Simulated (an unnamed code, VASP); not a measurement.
# AlN in VASP and in the unnamed code

```xyz
4
Lattice="3.0886 0.0000 -0.3089 -1.5443 2.6748 0.1544 -0.4944 0.0000 4.8778" Properties=species:S:1:pos:R:3 pbc="T T T"
Al   -0.0008    1.7832    0.0074
Al    1.2964    0.8916    2.2919
N    -0.1896    1.7832    1.8705
N     1.1076    0.8916    4.1550
```

Change from the starting cell: engineering shear strain xz -0.2000, normal strain along z -0.0133.

Alike in both runs: task relaxation of the atoms; functional LDA; k mesh 9 × 9 × 6; occupations gaussian, width 0.05 eV; no spin polarisation.

|  | VASP | unnamed code |
| --- | --- | --- |
| version | VASP 6.6.1 | unnamed code |
| potentials or method | VASP PAW LDA potentials, release 64 (Al, N) | scalar-relativistic, plane waves, PAW |
| plane-wave cutoff (eV) | 520 | 520 |
| valence electrons in the cell | 16 | 16 |

|  | VASP | unnamed code | unnamed code less VASP |
| --- | --- | --- | --- |
| gap on the k mesh at the Fermi level, each at its own relaxed structure (eV) | 3.49 | 3.49 | -0.001 |

The unnamed code warns that its potentials were made for another functional, while VASP's fit it. LDA's correlation is that of Perdew and Zunger in VASP and of Perdew and Wang (1992) in the unnamed code. The unnamed code's warnings: stress scf threshold loose.

How long it took:

- unnamed code: 36 s of wall time on 1 thread of an Intel Xeon Platinum 8259CL (Skylake/Cascade Lake), started by `dft run input.yaml --threads 1 --pin off --max-ram 2048MiB --backend cpu --events-out ev --progress --plain --runs-dir out`.

Each time is that of a single run on a shared host, so it is rough. The unnamed code's time covers its whole relaxation, of 5 steps. The unnamed code was a development build.
